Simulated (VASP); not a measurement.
Write the native input for VASP 6.6.1 that does the following.

| Property | Result |
| --- | --- |
| Task | single point |
| Functional | PBE |
| Potentials or basis | VASP PAW PBE potentials, release 64 (Al) |
| Cutoff | 500 eV |
| k mesh | 4 × 4 × 4 |
| Occupations | gaussian, width 0.1 eV |
| Spin | no spin polarisation |
| Dipole correction | no |
| Further INCAR settings | ALGO = Normal; EDIFF = 1e-06; NBANDS = 22 |

The structure of Al lies in POSCAR:

```
Al
1.0
    6.3277806800      0.0000000000      0.0000000000
    0.0000000000      6.3277806800      0.0000000000
    0.0000000000      0.0000000000      4.2733303700
Al
8
Direct
    0.9304124400      0.4206246800      0.1610747100
    0.0695875600      0.5793753200      0.6610747100
    0.5793753200      0.9304124400      0.9110747100
    0.4206246800      0.0695875600      0.4110747100
    0.1368851100      0.2049938400      0.7795018800
    0.8631148900      0.7950061600      0.2795018800
    0.7950061600      0.1368851100      0.5295018800
    0.2049938400      0.8631148900      0.0295018800
```

The cell was generated, and may not be a known phase.

These files were run (other wordings do the same):

INCAR

```
PREC = Accurate ; ENCUT = 500
EDIFF = 1E-6 ; ISMEAR = 0
SIGMA = 0.1 ; LREAL = F
LASPH = T ; NELM = 120
ALGO = Normal ; ISIF = 2
LWAVE = F ; LCHARG = F
GGA = PE ; NBANDS = 22
GGA_COMPAT = F
```

KPOINTS

```
regular mesh
0
Gamma
  4 4 4
```

Potentials or basis: VASP PAW PBE potentials, release 64 (Al).

The run is started by

```bash
$ cat potpaw_PBE.64/Al/POTCAR > POTCAR
$ mpirun -np 1 vasp_std > vasp.out
```

It gave:

```yaml
Pressure: 12.1 GPa
Largest_force: 1.107 eV/Å
Band_gap_on_the_k_mesh: zero (bands 12 and 13 overlap by 0.67 eV)
```

Caveat: the k points lie up to 0.37 Å⁻¹ apart, too coarse for converged energies and pressures of a metal; forces of over 1 eV/Å act on the atoms, so gaps and moduli don't describe the material at rest.

Run time: 42 s on 1 thread of Intel Xeon 8481C (shared host), peak memory 0.26 GiB.
